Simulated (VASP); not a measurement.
# ZrS2 in VASP: single point with PBE+D4

Aim: the single point of ZrS2 with PBE+D4.

All numbers are computed with VASP 6.6.1; they aren't measurements. Logs are shortened: lines on timing, memory, paths and dates and some standing lists are left out, and cuts for length are marked.

**1. The cell of the first run**

The cell holds a slab with vacuum, 3 atoms: a = 3.641 Å, b = 3.641 Å, c = 23.980 Å, α = 90.00°, β = 90.00°, γ = 120.00°.

**2. Single point, PBE+D4**

File INCAR:

```
SYSTEM = ZrS2
ALGO = Normal
DIPOL = 0.5 0.5 0.624
EDIFF = 1E-6
ENCUT = 400
GGA = PE
GGA_COMPAT = .False.
IDIPOL = 3
ISIF = 2
ISMEAR = 0
IVDW = 13
LASPH = .True.
LCHARG = .False.
LDIPOL = .True.
LREAL = .False.
LWAVE = .False.
NBANDS = 19
NELM = 120
NELMDL = -8
PREC = Accurate
SIGMA = 0.04
```

File KPOINTS:

```
k-points
0
Gamma
  12 12 1
  0 0 0
```

File POSCAR:

```
ZrS2
1.0
    3.6412540020      0.0000000000      0.0000000000
   -1.8206270010      3.1534184674      0.0000000000
    0.0000000000      0.0000000000     23.9800000000
S Zr
2 1
Direct
    0.3333333333      0.6666666667      0.5627254277
    0.0000000000      0.0000000000      0.6844666259
    0.6666666667      0.3333333333      0.6235791173
```

Potentials or basis: VASP PAW PBE potentials, release 64 (S, Zr_sv).

On the command line:

```
$ cat potpaw_PBE.64/S/POTCAR potpaw_PBE.64/Zr_sv/POTCAR > POTCAR
$ mpirun -np 1 vasp_std > vasp.out
```

OUTCAR:

```text
SYSTEM = ZrS2
   EDIFF = 1E-6
   ENCUT = 400
   GGA = PE
   ISIF = 2
   ISMEAR = 0
   IVDW = 13
   LASPH = .True.
   LREAL = .False.
   NELM = 120
   NELMDL = -8
   PREC = Accurate

 ion  position               nearest neighbor table
   1  0.333  0.667  0.563-   3 2.56   3 2.56   3 2.56
   2  0.000  0.000  0.684-   3 2.56   3 2.56   3 2.56
   3  0.667  0.333  0.624-   1 2.56   1 2.56   1 2.56   2 2.56   2 2.56   2 2.56

  LATTYP: Found a hexagonal cell.
 ALAT       =     3.6412540020
 C/A-ratio  =     6.5856432940

  Lattice vectors:

 A1 = (   3.6412540020,   0.0000000000,   0.0000000000)
 A2 = (  -1.8206270010,   3.1534184674,   0.0000000000)
 A3 = (   0.0000000000,   0.0000000000,  23.9800000000)

Analysis of symmetry for initial positions (statically):
=====================================================================
 Subroutine PRICEL returns:
 Original cell was already a primitive cell.

 Routine SETGRP: Setting up the symmetry group for a
 hexagonal supercell.

 Subroutine GETGRP returns: Found  6 space group operations
 (whereof  6 operations were pure point group operations)
 out of a pool of 24 trial point group operations.

The static configuration has the point symmetry C_3v.

Analysis of symmetry for dynamics (positions and initial velocities):
=====================================================================
 Subroutine PRICEL returns:
 Original cell was already a primitive cell.

 Routine SETGRP: Setting up the symmetry group for a
 hexagonal supercell.

 Subroutine GETGRP returns: Found  6 space group operations
 (whereof  6 operations were pure point group operations)
 out of a pool of 24 trial point group operations.

The dynamic configuration has the point symmetry C_3v.

 Subroutine INISYM returns: Found  6 space group operations
 (whereof  6 operations are pure point group operations),
 and found     1 'primitive' translations

----------------------------------------------------------------------------------------

                                     Primitive cell

  volume of cell :     275.3479

  direct lattice vectors                    reciprocal lattice vectors
     3.641254002  0.000000000  0.000000000     0.274630663  0.158558087  0.000000000
    -1.820627001  3.153418467  0.000000000     0.000000000  0.317116174  0.000000000
[... 86 lines left out ...]
   NFREE  =      0    steps in history (QN), initial steepest desc. (CG)
   ISIF   =      2    stress and relaxation
   ISYM   =      2    0-nonsym 1-usesym 2-fastsym
   POTIM  = 0.5000    time-step for ionic-motion
   TEBEG  =    0.0;   TEEND  =   0.0 temperature during run
   PSTRESS=    0.0 pullay stress
   NELECT =      24.0000    total number of electrons
   NUPDOWN=      -1.0000    fix difference up-down
   EMIN   =  10.00;   EMAX   =-10.00  energy-range for DOS
   EFERMI =   0.00;   METHOD = LEGACY
   ISMEAR =     0;   SIGMA  =   0.04  broadening in eV -4-tet -1-fermi 0-gaus
   EFERMI_NEDOS =   21; number of points for ismear=-14 and -15
   IALGO  =     38    algorithm
   IMIX   =      4    mixing-type and parameters
     AMIX     =   0.40;   BMIX     =  1.00
     AMIX_MAG =   1.60;   BMIX_MAG =  1.00
  volume/ion in A,a.u.               =      91.78       619.38
  Fermi-wavevector in a.u.,A,eV,Ry     =   0.725857  1.371672  7.168488  0.526869
  Thomas-Fermi vector in A             =   1.816685
   LORBIT       =      0    0 simple, 1 ext, 2 COOP (PROOUT), +10 PAW based schemes
   GGA     = PE    functional components
   LHFCALC =     F    Hartree Fock is set to
   AEXX    =    0.0000 exact exchange contribution
   IVDW    =    13    specifies the selected vdW correction
   LEPSILON=     F    determine dielectric tensor
   LRPA    =     F    only Hartree local field effects (RPA)
 non-spin polarized calculation
 Gauss-broadening in eV      SIGMA  =   0.04
  energy-cutoff  :      400.00
  volume of cell :      275.35
 maximum number of plane-waves:      5052
 NGX is ok and might be reduce to    24
   NGX = 11   NGY = 11   NGZ = 79

 dipolmoment           0.000000      0.000000     -0.000001 electrons x Angstroem

 number of electron      24.0000010 magnetization

 dipolmoment           0.000000      0.000000      0.000164 electrons x Angstroem

 Free energy of the ion-electron system (eV)
  ---------------------------------------------------
  ext. energy  EPLUGINS =         0.00000000
  ---------------------------------------------------
  free energy    TOTEN  =       -21.42304656 eV

  energy without entropy =      -21.42304656  energy(sigma->0) =      -21.42304656

 E-fermi :  -3.3473     XC(G=0):  -2.7706

 val. band max:       -3.6829962928   @ k =   0.0000   0.0000   0.0000
 cond. band min:      -2.5977909395   @ k =   0.5000   0.0000   0.0000
 fundamental gap:      1.0852053533
 Fermi energy:        -3.3472662433

 k-point     1 :       0.0000    0.0000    0.0000
  band No.  band energies     occupation
      1     -52.5308      2.00000
      2     -30.6017      2.00000
      3     -30.4395      2.00000
      4     -30.4395      2.00000
      5     -16.1421      2.00000
      6     -14.9890      2.00000
[... 395 lines left out ...]
      6     -14.9529      2.00000
[... 11 lines left out ...]
     18       4.9289      0.00000
     19       5.4146      0.00000

------------------------ aborting loop because EDIFF is reached ----------------------------------------

 vacuum level on the upper side and lower side of the slab       (xc-potential included)        -0.082        -0.083

  DFT-D4 for vdW energy calculation

  Edisp (eV):   -0.60569

  FORCE on cell =-STRESS in cart. coord.  units (eV):
  Direction    XX          YY          ZZ          XY          YZ          ZX
  --------------------------------------------------------------------------------------
  -------------------------------------------------------------------------------------
  Total       0.26993     0.26993     0.00541    -0.00000    -0.00000    -0.00000
  in kB       1.57063     1.57063     0.03150    -0.00000    -0.00000    -0.00000
  external pressure =        1.06 kB  Pullay stress =        0.00 kB

 VOLUME and BASIS-vectors are now :
 -----------------------------------------------------------------------------
  energy-cutoff  :      400.00
  volume of cell :      275.35
      direct lattice vectors                 reciprocal lattice vectors
     3.641254002  0.000000000  0.000000000     0.274630663  0.158558087  0.000000000
    -1.820627001  3.153418467  0.000000000     0.000000000  0.317116174  0.000000000
     0.000000000  0.000000000 23.980000000     0.000000000  0.000000000  0.041701418

 POSITION                                       TOTAL-FORCE (eV/Angst)
 -----------------------------------------------------------------------------------
     -0.00000      2.10228     13.49416        -0.000000      0.000000     -0.017519
      0.00000      0.00000     16.41351        -0.000000      0.000000      0.010820
      1.82063      1.05114     14.95343         0.000000     -0.000000      0.006699
 -----------------------------------------------------------------------------------
    total drift:                               -0.000000      0.000000     -0.000254

  FREE ENERGIE OF THE ION-ELECTRON SYSTEM (eV)
  ---------------------------------------------------
  free  energy   TOTEN  =       -22.0287347587 eV

  energy  without entropy=      -22.0287347587  energy(sigma->0) =      -22.02873476

 vacuum level on the upper side and lower side of the slab         2.604         2.601
```

OSZICAR:

```text
N       E                     dE             d eps       ncg     rms          rms(c)
DAV:   1     0.136282870940E+03    0.13628E+03   -0.94907E+03   938   0.776E+02
DAV:   2    -0.702742061448E+01   -0.14331E+03   -0.14100E+03  1003   0.198E+02
DAV:   3    -0.232068944255E+02   -0.16179E+02   -0.16126E+02  1310   0.576E+01
[... 17 lines left out ...]
DAV:  21    -0.214230273782E+02   -0.34510E-04   -0.11608E-06   807   0.325E-03    0.722E-04
DAV:  22    -0.214230402109E+02   -0.12833E-04   -0.44190E-07   776   0.178E-03    0.288E-04
DAV:  23    -0.214230449017E+02   -0.46907E-05   -0.15326E-07   736   0.107E-03    0.300E-04
DAV:  24    -0.214230460782E+02   -0.11766E-05   -0.23894E-08   663   0.462E-04    0.126E-04
DAV:  25    -0.214230465579E+02   -0.47969E-06   -0.12714E-08   644   0.324E-04
   1 F= -.22028735E+02 E0= -.22028735E+02  d E =-.797133E-34
```

stdout:

```text
POSCAR found type information on POSCAR S Zr
 POSCAR found :  2 types and       3 ions
 scaLAPACK will be used
 LDA part: xc-table for (Slater+PW92), standard interpolation
 POSCAR, INCAR and KPOINTS ok, starting setup
 FFT: planning ... GRIDC
 FFT: planning ... GRID_SOFT
 FFT: planning ... GRID
 WAVECAR not read
 entering main loop
```

It took 1.8 min on 1 thread of Intel Xeon 8481C, shared host; peak memory 0.32 GiB.

What came out:

```yaml
Free_energy: -22.0287 eV
Largest_force: 0.018 eV/Å
Band_gap_on_the_k_mesh: 1.09 eV (least direct gap 1.69 eV)
Dispersion_energy_per_atom: -0.202 eV
```

Forces on the atoms (eV/Å):
```
S    0.000  0.000 -0.018
S    0.000  0.000  0.011
Zr   0.000  0.000  0.007
```
